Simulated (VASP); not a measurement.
# TlB (Fm-3m) in VASP: a series of runs

TlB is run at these levels: PBE; tasks: single point, relaxation of cell and atoms.

Program: VASP 6.6.1. These are calculated values, not measurements. Logs are shortened: lines on timing, memory, paths and dates and some standing lists are left out, and cuts for length are marked.

## 1. The cell of the first run

Symmetry: Fm-3m, No. 225, cubic system. Conventional cell: a = 5.184 Å, b = 5.184 Å, c = 5.184 Å, α = 90.00°, β = 90.00°, γ = 90.00°. Tl (site symmetry m-3m) has 6 B at 2.59 Å within 3.4 Å. Within 3.4 Å of B (site symmetry m-3m) lie 6 Tl at 2.59 Å.

## 2. Single point, PBE

INCAR reads:

```
SYSTEM = TlB
ALGO = Normal
EDIFF = 1E-6
ENCUT = 520
GGA = PE
ISIF = 2
ISMEAR = 0
LASPH = .TRUE.
LCHARG = .FALSE.
LREAL = .FALSE.
LWAVE = .FALSE.
NBANDS = 15
NELM = 100
PREC = Accurate
SIGMA = 0.1
```

KPOINTS reads:

```
k-points
0
G
  18 18 18
  0 0 0
```

POSCAR reads:

```
TlB
1.0
    0.0000000000      2.5919883245      2.5919883245
    2.5919883245      0.0000000000      2.5919883245
    2.5919883245      2.5919883245      0.0000000000
Tl B
1 1
Direct
    0.0000000000      0.0000000000      0.0000000000
    0.5000000000      0.5000000000      0.5000000000
```

Potentials or basis: VASP PAW PBE potentials, release 64 (Tl_d, B).

On the command line:

```bash
> cat potpaw_PBE.64/Tl_d/POTCAR potpaw_PBE.64/B/POTCAR > POTCAR
> mpirun -np 1 vasp_std > vasp.out
```

OUTCAR:

```text
SYSTEM = TlB
   EDIFF = 1E-6
   ENCUT = 520
   GGA = PE
   ISIF = 2
   ISMEAR = 0
   LASPH = .TRUE.
   LREAL = .FALSE.
   NELM = 100
   PREC = Accurate

 ion  position               nearest neighbor table
   1  0.000  0.000  0.000-   2 2.59   2 2.59   2 2.59   2 2.59   2 2.59   2 2.59
   2  0.500  0.500  0.500-   1 2.59   1 2.59   1 2.59   1 2.59   1 2.59   1 2.59

  LATTYP: Found a face centered cubic cell.
 ALAT       =     5.1839766490

  Lattice vectors:

 A1 = (   0.0000000000,   2.5919883245,   2.5919883245)
 A2 = (   2.5919883245,   0.0000000000,   2.5919883245)
 A3 = (   2.5919883245,   2.5919883245,   0.0000000000)

Analysis of symmetry for initial positions (statically):
=====================================================================
 Subroutine PRICEL returns:
 Original cell was already a primitive cell.

 Routine SETGRP: Setting up the symmetry group for a
 face centered cubic supercell.

 Subroutine GETGRP returns: Found 48 space group operations
 (whereof 48 operations were pure point group operations)
 out of a pool of 48 trial point group operations.

The static configuration has the point symmetry O_h .

Analysis of symmetry for dynamics (positions and initial velocities):
=====================================================================
 Subroutine PRICEL returns:
 Original cell was already a primitive cell.

 Routine SETGRP: Setting up the symmetry group for a
 face centered cubic supercell.

 Subroutine GETGRP returns: Found 48 space group operations
 (whereof 48 operations were pure point group operations)
 out of a pool of 48 trial point group operations.

The dynamic configuration has the point symmetry O_h .

 Subroutine INISYM returns: Found 48 space group operations
 (whereof 48 operations are pure point group operations),
 and found     1 'primitive' translations

----------------------------------------------------------------------------------------

                                     Primitive cell

  volume of cell :      34.8280

  direct lattice vectors                    reciprocal lattice vectors
     0.000000000  2.591988324  2.591988324    -0.192902103  0.192902103  0.192902103
     2.591988324  0.000000000  2.591988324     0.192902103 -0.192902103  0.192902103
     2.591988324  2.591988324  0.000000000     0.192902103  0.192902103 -0.192902103

  length of vectors
     3.665625042  3.665625042  3.665625042     0.334116244  0.334116244  0.334116244

  position of ions in fractional coordinates (direct lattice)
     0.000000000  0.000000000  0.000000000
     0.500000000  0.500000000  0.500000000

  ion indices of the primitive-cell ions
   primitive index   ion index
                 1           1
                 2           2

----------------------------------------------------------------------------------------

 KPOINTS: k-points

Automatic generation of k-mesh.
 Grid dimensions read from file:
 generate k-points for:   18   18   18

 Generating k-lattice:

  Cartesian coordinates                     Fractional coordinates (reciprocal lattice)
    -0.010716784  0.010716784  0.010716784     0.055555556  0.000000000  0.000000000
     0.010716784 -0.010716784  0.010716784     0.000000000  0.055555556  0.000000000
     0.010716784  0.010716784 -0.010716784     0.000000000  0.000000000  0.055555556

  Length of vectors
     0.018562014  0.018562014  0.018562014

  Shift w.r.t. Gamma in fractional coordinates (k-lattice)
     0.000000000  0.000000000  0.000000000

 Subroutine IBZKPT returns following result:
 ===========================================

 Found    195 irreducible k-points:

 Following reciprocal coordinates:
            Coordinates               Weight
  0.000000  0.000000  0.000000      1.000000
  0.055556  0.000000  0.000000      8.000000
  0.111111  0.000000  0.000000      8.000000
  0.166667  0.000000  0.000000      8.000000
  0.222222  0.000000  0.000000      8.000000
  0.277778  0.000000  0.000000      8.000000
[... 16 lines left out ...]
 -0.277778  0.055556  0.000000     24.000000
 -0.222222  0.055556  0.000000     24.000000
 [... further k-points ...]
   k-points           NKPTS =    195   k-points in BZ     NKDIM =    195   number of bands    NBANDS=     15
   number of dos      NEDOS =    301   number of ions     NIONS =      2
   total plane-waves  NPLWV =  21952
   dimension x,y,z NGX =    28 NGY =   28 NGZ =   28
   dimension x,y,z NGXF=    56 NGYF=   56 NGZF=   56
   ions per type =               1   1
   NGX,Y,Z   is equivalent  to a cutoff of  12.70, 12.70, 12.70 a.u.
   NGXF,Y,Z  is equivalent  to a cutoff of  25.40, 25.40, 25.40 a.u.
 SYSTEM =  TlB
   PREC   = accura    normal or accurate (medium, high low for compatibility)
   ISTART =      0    job   : 0-new  1-cont  2-samecut
   ICHARG =      2    charge: 1-file 2-atom 10-const
   ISPIN  =      1    spin polarized calculation?
   LNONCOLLINEAR =      F non collinear calculations
   LSORBIT =      F    spin-orbit coupling
   LASPH  =      T    aspherical Exc in radial PAW
   ENCUT  =  520.0 eV  38.22 Ry    6.18 a.u.   6.82  6.82  6.82*2*pi/ulx,y,z
   NELM   =    100;   NELMIN=  2; NELMDL= -5     # of ELM steps
   EDIFF  = 0.1E-05   stopping-criterion for ELM
   LREAL  =      F    real-space projection
   EDIFFG = 0.1E-04   stopping-criterion for IOM
   NSW    =      0    number of steps for IOM
   IBRION =     -1    ionic relax: 0-MD 1-quasi-New 2-CG
   NFREE  =      0    steps in history (QN), initial steepest desc. (CG)
   ISIF   =      2    stress and relaxation
   ISYM   =      2    0-nonsym 1-usesym 2-fastsym
   POTIM  = 0.5000    time-step for ionic-motion
   TEBEG  =    0.0;   TEEND  =   0.0 temperature during run
   PSTRESS=    0.0 pullay stress
   NELECT =      16.0000    total number of electrons
   NUPDOWN=      -1.0000    fix difference up-down
   EMIN   =  10.00;   EMAX   =-10.00  energy-range for DOS
   EFERMI =   0.00;   METHOD = LEGACY
   ISMEAR =     0;   SIGMA  =   0.10  broadening in eV -4-tet -1-fermi 0-gaus
   EFERMI_NEDOS =   21; number of points for ismear=-14 and -15
   IALGO  =     38    algorithm
   IMIX   =      4    mixing-type and parameters
     AMIX     =   0.40;   BMIX     =  1.00
     AMIX_MAG =   1.60;   BMIX_MAG =  1.00
  volume/ion in A,a.u.               =      17.41       117.52
  Fermi-wavevector in a.u.,A,eV,Ry     =   1.263199  2.387100 21.710433  1.595672
  Thomas-Fermi vector in A             =   2.396568
   LORBIT       =      0    0 simple, 1 ext, 2 COOP (PROOUT), +10 PAW based schemes
   GGA     = PE    functional components
   LHFCALC =     F    Hartree Fock is set to
   AEXX    =    0.0000 exact exchange contribution
   IVDW    =     0    specifies the selected vdW correction
   LEPSILON=     F    determine dielectric tensor
   LRPA    =     F    only Hartree local field effects (RPA)
 non-spin polarized calculation
 Gauss-broadening in eV      SIGMA  =   0.10
  energy-cutoff  :      520.00
  volume of cell :       34.83
 maximum number of plane-waves:       960
   NGX = 13   NGY = 13   NGZ = 13

 number of electron      16.0000000 magnetization

 Free energy of the ion-electron system (eV)
  ---------------------------------------------------
  ext. energy  EPLUGINS =         0.00000000
  ---------------------------------------------------
  free energy    TOTEN  =        -5.93702403 eV

  energy without entropy =       -5.93145022  energy(sigma->0) =       -5.93423713

 E-fermi :   6.5680     XC(G=0): -10.8696

 val. band max:        6.5623390327   @ k =  -0.4444   0.2778   0.0556
 cond. band min:       6.5687812313   @ k =   0.3333   0.3333   0.0000
 fundamental gap:      0.0064421986
 Fermi energy:         6.5680175521

 k-point     1 :       0.0000    0.0000    0.0000
  band No.  band energies     occupation
      1      -4.8185      2.00000
      2      -4.6969      2.00000
      3      -4.6969      2.00000
      4      -4.6969      2.00000
      5      -4.6238      2.00000
      6      -4.6238      2.00000
      7       7.8396      0.00000
      8       7.8396      0.00000
      9       7.8396      0.00000
     10      10.1689      0.00000
     11      16.8259      0.00000
     12      17.7146      0.00000
     13      17.7146      0.00000
     14      17.7146      0.00000
     15      18.0432      0.00000

 k-point     2 :       0.0556    0.0000    0.0000
  band No.  band energies     occupation
      1      -4.7687      2.00000
      2      -4.6955      2.00000
      3      -4.6917      2.00000
      4      -4.6917      2.00000
      5      -4.6280      2.00000
      6      -4.6280      2.00000
      7       7.5077      0.00000
      8       7.8658      0.00000
      9       7.8658      0.00000
     10      10.4181      0.00000
     11      16.3077      0.00000
     12      17.2675      0.00000
     13      17.2675      0.00000
     14      17.2766      0.00000
     15      18.3225      0.00000

 k-point     3 :       0.1111    0.0000    0.0000
  band No.  band energies     occupation
      1      -4.7319      2.00000
      2      -4.6870      2.00000
      3      -4.6870      2.00000
      4      -4.6298      2.00000
      5      -4.6298      2.00000
      6      -4.5781      2.00000
      7       6.7497      0.01017
      8       7.9431      0.00000
      9       7.9431      0.00000
     10      10.9233      0.00000
     11      15.3250      0.00000
     12      16.5342      0.00000
     13      16.5342      0.00000
     14      17.1431      0.00000
     15      18.6606      0.00000

 k-point     4 :       0.1667    0.0000    0.0000
  band No.  band energies     occupation
      1      -4.7526      2.00000
      2      -4.7071      2.00000
      3      -4.7071      2.00000
      4      -4.6045      2.00000
      5      -4.6045      2.00000
      6      -4.2992      2.00000
      7       5.8080      2.00000
      8       8.0673      0.00000
      9       8.0673      0.00000
     10      11.4269      0.00000
     11      14.4083      0.00000
     12      15.7160      0.00000
     13      15.7160      0.00000
     14      17.1317      0.00000
     15      19.0411      0.00000
[... 307 lines left out ...]
 k-point    22 :      -0.3333    0.0556    0.0000
  band No.  band energies     occupation
      1      -4.8419      2.00000
      2      -4.8381      2.00000
      3      -4.8312      2.00000
      4      -4.4668      2.00000
      5      -4.4472      2.00000
      6      -2.5198      2.00000
      7       2.3128      2.00000
      8       8.0909      0.00000
      9       8.9721      0.00000
     10      11.9061      0.00000
     11      12.4047      0.00000
     12      13.0460      0.00000
     13      14.1987      0.00000
     14      18.3346      0.00000
     15      20.3673      0.00000

 k-point    23 :      -0.2778    0.0556    0.0000
  band No.  band energies     occupation
      1      -4.8140      2.00000
      2      -4.8044      2.00000
      3      -4.7924      2.00000
      4      -4.5164      2.00000
      5      -4.4905      2.00000
      6      -3.1566      2.00000
      7       3.3813      2.00000
      8       7.9021      0.00000
      9       8.8165      0.00000
     10      12.0719      0.00000
     11      12.7445      0.00000
     12      13.6134      0.00000
     13      14.4615      0.00000
     14      17.9257      0.00000
     15      19.6855      0.00000

 k-point    24 :      -0.2222    0.0556    0.0000
  band No.  band energies     occupation
      1      -4.7827      2.00000
      2      -4.7643      2.00000
      3      -4.7515      2.00000
      4      -4.5679      2.00000
      5      -4.5407      2.00000
      6      -3.6906      2.00000
      7       4.4481      2.00000
      8       7.7565      0.00000
      9       8.6129      0.00000
     10      11.9857      0.00000
     11      13.3084      0.00000
     12      14.3389      0.00000
     13      14.8121      0.00000
     14      17.6882      0.00000
     15      19.1094      0.00000

 [... further k-points ...]

------------------------ aborting loop because EDIFF is reached ----------------------------------------

  FORCE on cell =-STRESS in cart. coord.  units (eV):
  Direction    XX          YY          ZZ          XY          YZ          ZX
  --------------------------------------------------------------------------------------
  -------------------------------------------------------------------------------------
  Total       -0.0100183     -0.0100183     -0.0100183      0.0000000      0.0000000     -0.0000000
  in kB       -0.4608672     -0.4608672     -0.4608672      0.0000000      0.0000000     -0.0000000
  external PRESSURE =      -0.4608672 kB  Pullay stress =       0.0000000 kB

 VOLUME and BASIS-vectors are now :
 -----------------------------------------------------------------------------
  energy-cutoff  :      520.00
  volume of cell :       34.83
      direct lattice vectors                 reciprocal lattice vectors
     0.000000000  2.591988324  2.591988324    -0.192902103  0.192902103  0.192902103
     2.591988324  0.000000000  2.591988324     0.192902103 -0.192902103  0.192902103
     2.591988324  2.591988324  0.000000000     0.192902103  0.192902103 -0.192902103

 POSITION                                       TOTAL-FORCE (eV/Angst)
 -----------------------------------------------------------------------------------
      0.00000      0.00000      0.00000         0.000000      0.000000      0.000000
      2.59199      2.59199      2.59199         0.000000      0.000000     -0.000000
 -----------------------------------------------------------------------------------
    total drift:                               -0.000000      0.000000      0.000000

  FREE ENERGIE OF THE ION-ELECTRON SYSTEM (eV)
  ---------------------------------------------------
  free  energy   TOTEN  =        -5.9370240284 eV

  energy  without entropy=       -5.9314502224  energy(sigma->0) =       -5.93423713
```

It took 59 s on 1 thread of Intel Xeon Platinum 8488C (Sapphire Rapids), shared host; peak memory 0.23 GiB.

Results:

- Free energy: -5.9370 eV
- Pressure: 0.0 GPa
- Band gap on the k mesh: zero (bands 8 and 9 overlap by 5.08 eV)

Levels at points of the mesh, in eV from the Fermi level:
```tsv
k point	band 5	band 6	band 7	band 8	band 9	band 10	band 11	band 12
(0.00, 0.00, 0.00)	-11.19	-11.19	1.27	1.27	1.27	3.60	10.26	11.15
(0.50, 0.00, 0.00)	-10.96	-7.11	-6.85	2.47	2.47	4.76	5.87	5.87
(0.50, 0.50, 0.00)	-10.87	-5.70	-4.33	-1.09	-1.09	-1.02	6.87	10.69
```

Caveat: spin-orbit coupling is left out, which moves the levels of the heavy elements.

## 3. Relaxation of cell and atoms, PBE

This run uses another cell than the first one, of 18.06 Å³/atom.

INCAR reads:

```
PREC = Accurate
ENCUT = 600
EDIFF = 1E-6
ISMEAR = 0
SIGMA = 0.1
LREAL = F
LASPH = T
NELM = 100
ALGO = Normal
ISIF = 3
LWAVE = F
LCHARG = F
GGA = PE
IBRION = 2
NSW = 100
EDIFFG = -0.01
```

KPOINTS reads:

```
Automatic mesh
0
Gamma
  18 18 18
```

POSCAR reads:

```
TlB
1.0
    0.0000000000      2.6235576581      2.6235576581
    2.6235576581      0.0000000000      2.6235576581
    2.6235576581      2.6235576581      0.0000000000
Tl B
1 1
Direct
    0.0000000000      0.0000000000      0.0000000000
    0.5000000000      0.5000000000      0.5000000000
```

Potentials or basis: VASP PAW PBE potentials, release 64 (Tl_d, B).

On the command line:

```bash
> cat potpaw_PBE.64/Tl_d/POTCAR potpaw_PBE.64/B/POTCAR > POTCAR
> mpirun -np 1 vasp_std > vasp.out
```

It took 1.9 min on 1 thread of Intel Xeon Platinum 8488C (Sapphire Rapids), shared host; peak memory 0.27 GiB.

The run converged. Its results:

```yaml
Free_energy: -5.9375 eV
Relaxed_volume: 17.41 Å³/atom
Relaxed_cell: a = 3.665 Å, b = 3.665 Å, c = 3.665 Å, α = 60.00°, β = 60.00°, γ = 60.00°
Space_group_after_relaxing_to_0.1_Å: Fm-3m (No. 225)
Energy_gained_by_relaxing: 4.3 meV/atom
Ionic_steps: 3
Pressure_after_relaxing: 0.1 GPa
Band_gap_on_the_k_mesh: zero (bands 8 and 9 overlap by 5.08 eV)
```

Step by step:
| step | energy change (eV) | largest force (eV/Å) | pressure (GPa) | volume (Å³) |
| --- | --- | --- | --- | --- |
| 1 | 0.0000 | 0.0000 | -2.06 | 36.12 |
| 2 | -0.0085 | 0.0000 | -0.16 | 34.92 |
| 3 | -0.0085 | 0.0000 | 0.09 | 34.82 |

Final structure:
```yaml
crystal:
  lattice:
    - [0.00000, 2.59185, 2.59185]
    - [2.59185, 0.00000, 2.59185]
    - [2.59185, 2.59185, 0.00000]
  atoms:
    - { symbol: Tl, position: [0.00000, 0.00000, 0.00000] }
    - { symbol: B, position: [0.50000, 0.50000, 0.50000] }
```

Levels at points of the mesh, in eV from the Fermi level:
```csv
k point,band 5,band 6,band 7,band 8,band 9,band 10,band 11,band 12
"(0.00, 0.00, 0.00)",-11.19,-11.19,1.27,1.27,1.27,3.60,10.26,11.15
"(0.50, 0.00, 0.00)",-10.96,-7.11,-6.85,2.47,2.47,4.76,5.87,5.87
"(0.50, 0.50, 0.00)",-10.87,-5.70,-4.33,-1.09,-1.09,-1.02,6.87,10.70
```

Caveat: spin-orbit coupling is left out, which moves the levels of the heavy elements.

## 4. Single point, PBE

This run uses another cell than the first one, of 18.06 Å³/atom.

INCAR reads:

```
SYSTEM = TlB
PREC = Accurate ; ENCUT = 500
EDIFF = 1E-6 ; ISMEAR = 0
SIGMA = 0.1 ; LREAL = .FALSE.
LASPH = .TRUE. ; NELM = 120
ALGO = Normal ; ISIF = 2
LWAVE = .FALSE. ; LCHARG = .FALSE.
GGA = PE ; NBANDS = 15
GGA_COMPAT = .FALSE.
```

KPOINTS reads:

```
regular mesh
0
G
  6 6 6
  0 0 0
```

POSCAR is that of step 3.

On the command line:

```bash
> cat potpaw_PBE.64/Tl_d/POTCAR potpaw_PBE.64/B/POTCAR > POTCAR
> mpirun -np 1 vasp_std > vasp.out
```

Run time: 11 s. Hardware: 1 thread of Intel Xeon 8481C, shared host; peak memory 0.15 GiB.

Results (log left out):

```
Free energy            : -5.9051 eV
Pressure               : -1.9 GPa
Band gap on the k mesh : zero (bands 8 and 9 overlap by 4.31 eV)
```

Levels at points of the mesh, in eV from the Fermi level:
| k point | band 5 | band 6 | band 7 | band 8 | band 9 | band 10 | band 11 | band 12 |
| --- | --- | --- | --- | --- | --- | --- | --- | --- |
| (0.00, 0.00, 0.00) | -11.13 | -11.10 | 1.27 | 1.27 | 1.27 | 3.21 | 10.24 | 10.80 |
| (0.50, 0.00, 0.00) | -10.92 | -6.96 | -6.74 | 2.39 | 2.39 | 4.66 | 5.75 | 5.75 |
| (0.50, 0.50, 0.00) | -10.84 | -5.69 | -4.14 | -1.21 | -1.01 | -1.01 | 6.78 | 10.42 |

Caveat: spin-orbit coupling is left out, which moves the levels of the heavy elements.

## 5. The runs side by side

| task | cell | k mesh | cutoff (eV) | gap on the mesh (eV) | pressure (GPa) |
| --- | --- | --- | --- | --- | --- |
| single point | a = 3.666 Å, angles 60.0°, 2 atoms | 18 × 18 × 18 | 520 | none | 0.0 |
| relaxation of cell and atoms | relaxed from a = 3.710 Å, angles 60.0°, 2 atoms | 18 × 18 × 18 | 600 | none | 0.1 |
| single point | a = 3.710 Å, angles 60.0°, 2 atoms | 6 × 6 × 6 | 500 | none | -1.9 |

Alike in all rows: level PBE; potentials or basis VASP PAW PBE potentials, release 64 (Tl_d, B); no spin polarisation; smearing gaussian 0.1 eV.

Caveats: spin-orbit coupling is left out, which moves the levels of the heavy elements.

Absolute energies hang on the potentials; compare differences alone.

The gap in the log of VASP goes by the Fermi energy; the results here count the filled bands.